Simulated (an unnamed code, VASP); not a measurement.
# Rh: VASP beside the unnamed code

```xyz
1
Lattice="0.0000 1.9339 1.9339 1.9339 0.0000 1.9339 1.9339 1.9339 0.0000" Properties=species:S:1:pos:R:3 pbc="T T T"
Rh    0.0000    0.0000    0.0000
```

Alike in both runs: task single point; functional PBE; k mesh 18 × 18 × 18; occupations gaussian, width 0.1 eV; no spin polarisation.

|  | VASP | unnamed code |
| --- | --- | --- |
| version | VASP 6.6.1 | unnamed code |
| potentials or method | VASP PAW PBE potentials, release 64 (Rh_pv) | scalar-relativistic, plane waves, PAW |
| plane-wave cutoff (eV) | 500 | 600 |
| valence electrons in the cell | 15 | 17 |

```csv
,VASP,unnamed code,unnamed code less VASP
gap on the k mesh at the Fermi level (eV),none,none,-
pressure (GPa),-6.9,-7.0,-0.11
```

A gap of «none» marks a metal or a gap that the smearing closes. VASP's potentials hold 15 valence electrons a cell and the unnamed code's 17, so a difference there can come from the potentials and not from the codes.

Run times:

|  | VASP | unnamed code |
| --- | --- | --- |
| wall time | not given | 0.78 s |
| run on | 1 core | 4 threads |
| processor | AMD EPYC 9R45 (Zen 5) | Intel Xeon 6975P-C (Granite Rapids) |
| launch command | `mpirun -np 1 vasp_std > vasp.out` | `dft run input.yaml --threads 4 --pin off --max-ram 10240MiB --backend cpu --events-out ev --progress --plain --runs-dir out` |

Each time is that of a single run on a shared host, so it is rough. A time includes anything else that the run computed. The unnamed code was a development build.
